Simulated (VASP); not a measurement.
# Mg3TiN3 (R3m) in VASP: notebook, part 3 of 3

VASP 6.6.1.

**5. Single point, PBE**

Input file INCAR:

```
ALGO = Normal
EDIFF = 1E-6
ENCUT = 600
GGA = PE
GGA_COMPAT = False
ISIF = 2
ISMEAR = 0
LASPH = True
LCHARG = False
LREAL = False
LWAVE = False
NBANDS = 26
NELM = 120
PREC = Accurate
SIGMA = 0.1
```

Input file KPOINTS:

```
k-points
0
Gamma
  6 6 6
```

Input file POSCAR:

```
Mg3TiN3
1.0
    3.0578158474      1.7654308026      2.5028098887
   -3.0578158474      1.7654308026      2.5028098887
    0.0000000000     -3.5308616052      2.5028098887
Mg Ti N
3 1 3
Direct
    0.5015583004      0.9967231874      0.5015583004
    0.9967231874      0.5015583004      0.5015583004
    0.5015583004      0.5015583004      0.9967231874
    0.0234807710      0.0234807710      0.0234807710
    0.9964211574      0.4839119368      0.9964211574
    0.4839119368      0.9964211574      0.9964211574
    0.9964211574      0.9964211574      0.4839119368
```

Potentials or basis: VASP PAW PBE potentials, release 64 (Mg, Ti_sv, N).

On the command line:

```console
$ cat potpaw_PBE.64/Mg/POTCAR potpaw_PBE.64/Ti_sv/POTCAR potpaw_PBE.64/N/POTCAR > POTCAR
$ mpirun -np 1 vasp_std > vasp.out
```

OUTCAR:

```text
EDIFF = 1E-6
   ENCUT = 600
   GGA = PE
   ISIF = 2
   ISMEAR = 0
   LASPH = True
   LREAL = False
   NELM = 120
   PREC = Accurate

 ion  position               nearest neighbor table
   1  0.502  0.997  0.502-   6 2.14   7 2.14   6 2.19   7 2.19   4 2.93   3 3.03   2 3.03   2 3.06
                             2 3.06   3 3.06   3 3.06   4 3.06   4 3.06   3 3.09   2 3.09   4 3.20
   2  0.997  0.502  0.502-   5 2.14   7 2.14   5 2.19   7 2.19   4 2.93   3 3.03   1 3.03   1 3.06
                             1 3.06   3 3.06   3 3.06   4 3.06   4 3.06   3 3.09   1 3.09   4 3.20
   3  0.502  0.502  0.997-   5 2.14   6 2.14   6 2.19   5 2.19   4 2.93   2 3.03   1 3.03   2 3.06
                             1 3.06   2 3.06   1 3.06   4 3.06   4 3.06   1 3.09   2 3.09   4 3.20
   4  0.023  0.023  0.023-   7 2.00   6 2.00   5 2.00   7 2.34   5 2.34   6 2.34   3 2.93   2 2.93
                             1 2.93   1 3.06   2 3.06   2 3.06   1 3.06   3 3.06   3 3.06   3 3.20
   5  0.996  0.484  0.996-   4 2.00   2 2.14   3 2.14   2 2.19   3 2.19   4 2.34
   6  0.484  0.996  0.996-   4 2.00   1 2.14   3 2.14   1 2.19   3 2.19   4 2.34
   7  0.996  0.996  0.484-   4 2.00   2 2.14   1 2.14   2 2.19   1 2.19   4 2.34

  LATTYP: Found a trigonal (rhomboedric) cell.
 ALAT       =     4.3279372702
 COS(alpha) =     0.0016318101

  Lattice vectors:

 A1 = (   3.0578158474,   1.7654308026,   2.5028098887)
 A2 = (  -3.0578158474,   1.7654308026,   2.5028098887)
 A3 = (   0.0000000000,  -3.5308616052,   2.5028098887)

Analysis of symmetry for initial positions (statically):
=====================================================================
 Subroutine PRICEL returns:
 Original cell was already a primitive cell.

 Routine SETGRP: Setting up the symmetry group for a
 trigonal (rhombohedral) supercell.

 Subroutine GETGRP returns: Found  6 space group operations
 (whereof  6 operations were pure point group operations)
 out of a pool of 12 trial point group operations.

The static configuration has the point symmetry C_3v.

Analysis of symmetry for dynamics (positions and initial velocities):
=====================================================================
 Subroutine PRICEL returns:
 Original cell was already a primitive cell.

 Routine SETGRP: Setting up the symmetry group for a
 trigonal (rhombohedral) supercell.

 Subroutine GETGRP returns: Found  6 space group operations
 (whereof  6 operations were pure point group operations)
 out of a pool of 12 trial point group operations.

The dynamic configuration has the point symmetry C_3v.

 Subroutine INISYM returns: Found  6 space group operations
 (whereof  6 operations are pure point group operations),
 and found     1 'primitive' translations

----------------------------------------------------------------------------------------

                                     Primitive cell

  volume of cell :      81.0664

  direct lattice vectors                    reciprocal lattice vectors
     3.057815847  1.765430803  2.502809889     0.163515406  0.094405664  0.133183641
    -3.057815847  1.765430803  2.502809889    -0.163515406  0.094405664  0.133183641
     0.000000000 -3.530861605  2.502809889     0.000000000 -0.188811327  0.133183641

  length of vectors
     4.327937270  4.327937270  4.327937270     0.231057568  0.231057568  0.231057568

  position of ions in fractional coordinates (direct lattice)
     0.501558300  0.996723187  0.501558300
[... 69 lines left out ...]
 [... further k-points ...]
   k-points           NKPTS =     32   k-points in BZ     NKDIM =     32   number of bands    NBANDS=     26
   number of dos      NEDOS =    301   number of ions     NIONS =      7
   total plane-waves  NPLWV =  46656
   dimension x,y,z NGX =    36 NGY =   36 NGZ =   36
   dimension x,y,z NGXF=    72 NGYF=   72 NGZF=   72
   ions per type =               3   1   3
   NGX,Y,Z   is equivalent  to a cutoff of  13.83, 13.83, 13.83 a.u.
   NGXF,Y,Z  is equivalent  to a cutoff of  27.66, 27.66, 27.66 a.u.
 SYSTEM =  unknown system
   PREC   = accura    normal or accurate (medium, high low for compatibility)
   ISTART =      0    job   : 0-new  1-cont  2-samecut
   ICHARG =      2    charge: 1-file 2-atom 10-const
   ISPIN  =      1    spin polarized calculation?
   LNONCOLLINEAR =      F non collinear calculations
   LSORBIT =      F    spin-orbit coupling
   LASPH  =      T    aspherical Exc in radial PAW
   ENCUT  =  600.0 eV  44.10 Ry    6.64 a.u.   8.64  8.64  8.64*2*pi/ulx,y,z
   NELM   =    120;   NELMIN=  2; NELMDL= -5     # of ELM steps
   EDIFF  = 0.1E-05   stopping-criterion for ELM
   LREAL  =      F    real-space projection
   EDIFFG = 0.1E-04   stopping-criterion for IOM
   NSW    =      0    number of steps for IOM
   IBRION =     -1    ionic relax: 0-MD 1-quasi-New 2-CG
   NFREE  =      0    steps in history (QN), initial steepest desc. (CG)
   ISIF   =      2    stress and relaxation
   ISYM   =      2    0-nonsym 1-usesym 2-fastsym
   POTIM  = 0.5000    time-step for ionic-motion
   TEBEG  =    0.0;   TEEND  =   0.0 temperature during run
   PSTRESS=    0.0 pullay stress
   NELECT =      33.0000    total number of electrons
   NUPDOWN=      -1.0000    fix difference up-down
   EMIN   =  10.00;   EMAX   =-10.00  energy-range for DOS
   EFERMI =   0.00;   METHOD = LEGACY
   ISMEAR =     0;   SIGMA  =   0.10  broadening in eV -4-tet -1-fermi 0-gaus
   EFERMI_NEDOS =   21; number of points for ismear=-14 and -15
   IALGO  =     38    algorithm
   IMIX   =      4    mixing-type and parameters
     AMIX     =   0.40;   BMIX     =  1.00
     AMIX_MAG =   1.60;   BMIX_MAG =  1.00
  volume/ion in A,a.u.               =      11.58        78.15
  Fermi-wavevector in a.u.,A,eV,Ry     =   1.213293  2.292792 20.028870  1.472080
  Thomas-Fermi vector in A             =   2.348750
   LORBIT       =      0    0 simple, 1 ext, 2 COOP (PROOUT), +10 PAW based schemes
   GGA     = PE    functional components
   LHFCALC =     F    Hartree Fock is set to
   AEXX    =    0.0000 exact exchange contribution
   IVDW    =     0    specifies the selected vdW correction
   LEPSILON=     F    determine dielectric tensor
   LRPA    =     F    only Hartree local field effects (RPA)
 non-spin polarized calculation
 Gauss-broadening in eV      SIGMA  =   0.10
  energy-cutoff  :      600.00
  volume of cell :       81.07
 maximum number of plane-waves:      2730
 NGX is ok and might be reduce to    36

 number of electron      32.9999997 magnetization

 Free energy of the ion-electron system (eV)
  ---------------------------------------------------
  ext. energy  EPLUGINS =         0.00000000
  ---------------------------------------------------
  free energy    TOTEN  =       -43.48153022 eV

  energy without entropy =      -43.47357274  energy(sigma->0) =      -43.47755148

 E-fermi :   5.8431     XC(G=0): -10.7999

 val. band max:        5.7923157097   @ k =  -0.3333   0.3333   0.1667
 cond. band min:       5.8587055422   @ k =   0.3333   0.1667   0.1667
 fundamental gap:      0.0663898325
 Fermi energy:         5.8430584767

 k-point     1 :       0.0000    0.0000    0.0000
  band No.  band energies     occupation
      1     -51.8631      2.00000
      2     -28.1204      2.00000
      3     -28.0958      2.00000
      4     -28.0958      2.00000
      5      -9.2745      2.00000
      6      -7.6427      2.00000
[... 685 lines left out ...]
     25      11.2989      0.00000
     26      14.1573      0.00000

 [... further k-points ...]

------------------------ aborting loop because EDIFF is reached ----------------------------------------

  FORCE on cell =-STRESS in cart. coord.  units (eV):
  Direction    XX          YY          ZZ          XY          YZ          ZX
  --------------------------------------------------------------------------------------
  -------------------------------------------------------------------------------------
  Total       -0.1840292     -0.1840292     -0.2014569      0.0000000     -0.0000000      0.0000000
  in kB       -3.6371070     -3.6371070     -3.9815440      0.0000000     -0.0000000      0.0000000
  external PRESSURE =      -3.7519193 kB  Pullay stress =       0.0000000 kB

 VOLUME and BASIS-vectors are now :
 -----------------------------------------------------------------------------
  energy-cutoff  :      600.00
  volume of cell :       81.07
      direct lattice vectors                 reciprocal lattice vectors
     3.057815847  1.765430803  2.502809889     0.163515406  0.094405664  0.133183641
    -3.057815847  1.765430803  2.502809889    -0.163515406  0.094405664  0.133183641
     0.000000000 -3.530861605  2.502809889     0.000000000 -0.188811327  0.133183641

 POSITION                                       TOTAL-FORCE (eV/Angst)
 -----------------------------------------------------------------------------------
     -1.51412      0.87418      5.00522        -0.001169      0.000675     -0.002652
      1.51412      0.87418      5.00522         0.001169      0.000675     -0.002652
      0.00000     -1.74836      5.00522         0.000000     -0.001350     -0.002652
      0.00000      0.00000      0.17630         0.000000     -0.000000     -0.027936
      1.56716     -0.90480      6.19885        -0.016962      0.009793      0.011964
     -1.56716     -0.90480      6.19885         0.016962      0.009793      0.011964
      0.00000      1.80960      6.19885         0.000000     -0.019586      0.011964
 -----------------------------------------------------------------------------------
    total drift:                               -0.000000     -0.000001      0.000647

  FREE ENERGIE OF THE ION-ELECTRON SYSTEM (eV)
  ---------------------------------------------------
  free  energy   TOTEN  =       -43.4815302169 eV

  energy  without entropy=      -43.4735727411  energy(sigma->0) =      -43.47755148
```

Wall time 51 s (1 thread of AMD EPYC 9R45 (Zen 5), shared host); peak memory 0.22 GiB.

What came out:

```yaml
Free_energy: -43.4815 eV
Pressure: -0.4 GPa
Largest_force: 0.028 eV/Å
Band_gap_on_the_k_mesh: zero (an odd number of electrons rules out a gap without spin polarisation)
```

Forces on the atoms (eV/Å):
```
Mg  -0.001  0.001 -0.003
Mg   0.001  0.001 -0.003
Mg   0.000 -0.001 -0.003
Ti   0.000  0.000 -0.028
N   -0.017  0.010  0.012
N    0.017  0.010  0.012
N    0.000 -0.020  0.012
```

Caveat: an odd number of electrons without spin polarisation forces a metal; a magnetic or distorted state may lie lower.

**6. Single point, PBE (11.93 Å³/atom)**

This run uses another cell than the first one, of 11.93 Å³/atom.

Input file INCAR:

```
SYSTEM = Mg3TiN3
  PREC = Accurate
  ENCUT = 600
  EDIFF = 1E-6
  ISMEAR = 0
  SIGMA = 0.1
  LREAL = .FALSE.
  LASPH = .TRUE.
  NELM = 120
  ALGO = Normal
  ISIF = 2
  LWAVE = .FALSE.
  LCHARG = .FALSE.
  GGA = PE
  NBANDS = 26
  GGA_COMPAT = .FALSE.
```

Input file KPOINTS:

```
regular mesh
0
G
  6 6 6
  0 0 0
```

Input file POSCAR:

```
Mg3TiN3
1.0
    3.0862830755      1.7818663644      2.5305575971
   -3.0862830755      1.7818663644      2.5305575971
    0.0000000000     -3.5637327288      2.5305575971
Mg Ti N
3 1 3
Direct
    0.5019457208      0.9963878018      0.5019457208
    0.9963878018      0.5019457208      0.5019457208
    0.5019457208      0.5019457208      0.9963878018
    0.0271005338      0.0271005338      0.0271005338
    0.9960410337      0.4806129663      0.9960410337
    0.4806129663      0.9960410337      0.9960410337
    0.9960410337      0.9960410337      0.4806129663
```

Potentials or basis: VASP PAW PBE potentials, release 64 (Mg, Ti_sv, N).

On the command line:

```console
$ cat potpaw_PBE.64/Mg/POTCAR potpaw_PBE.64/Ti_sv/POTCAR potpaw_PBE.64/N/POTCAR > POTCAR
$ mpirun -np 1 vasp_std > vasp.out
```

Run time: 53 s. Hardware: 1 thread of AMD EPYC 9R45 (Zen 5), shared host; peak memory 0.22 GiB.

Results (log left out):

```
Free energy            : -43.4520 eV
Pressure               : -3.5 GPa
Largest force          : 0.032 eV/Å
Band gap on the k mesh : zero (an odd number of electrons rules out a gap without spin polarisation)
```

Forces on the atoms (eV/Å):
```
Mg  -0.001  0.001 -0.003
Mg   0.001  0.001 -0.003
Mg   0.000 -0.001 -0.003
Ti   0.000  0.000 -0.032
N   -0.020  0.011  0.014
N    0.020  0.011  0.014
N    0.000 -0.023  0.014
```

Levels at points of the mesh, in eV from the Fermi level:
```
           k point  band 15  band 16  band 17  band 18  band 19  band 20
(0.00, 0.00, 0.00)    -1.47    -1.44    -1.44     0.79     0.79     1.05
(0.50, 0.00, 0.00)    -1.77    -1.53     0.90     0.99     1.96     2.10
(0.50, 0.50, 0.00)    -2.39    -1.25     0.19     1.90     2.02     2.41
(0.50, 0.50, 0.50)    -1.25    -1.25    -1.23     2.09     2.18     2.18
```

Caveat: the cell stands under tension; an odd number of electrons without spin polarisation forces a metal; a magnetic or distorted state may lie lower.

**7. Overview**

| cell | smearing | gap on the mesh (eV) | pressure (GPa) | largest force (eV/Å) |
| --- | --- | --- | --- | --- |
| a = 4.329 Å, angles 89.9°, 7 atoms, atomic positions A | gaussian 0.1 eV | none | -0.5 | 0.03 |
| a = 4.328 Å, angles 89.9°, 7 atoms, atomic positions B | gaussian 0.2 eV | none | -0.3 | 0.03 |
| a = 4.327 Å, angles 89.9°, 7 atoms, atomic positions B | gaussian 0.1 eV | none | -0.3 | 0.03 |
| a = 4.328 Å, angles 89.9°, 7 atoms, atomic positions B | gaussian 0.1 eV | none | -0.4 | 0.03 |
| a = 4.371 Å, angles 89.8°, 7 atoms, atomic positions C | gaussian 0.1 eV | none | -3.5 | 0.03 |

Alike in all rows: task single point; level PBE; potentials or basis VASP PAW PBE potentials, release 64 (Mg, Ti_sv, N); no spin polarisation; k mesh 6 × 6 × 6; cutoff (eV) 600.

Caveats: an odd number of electrons without spin polarisation forces a metal; a magnetic or distorted state may lie lower; the cell stands under tension (at least some runs).

Absolute energies hang on the potentials; compare differences alone.

The gap in the log of VASP goes by the Fermi energy; the results here count the filled bands.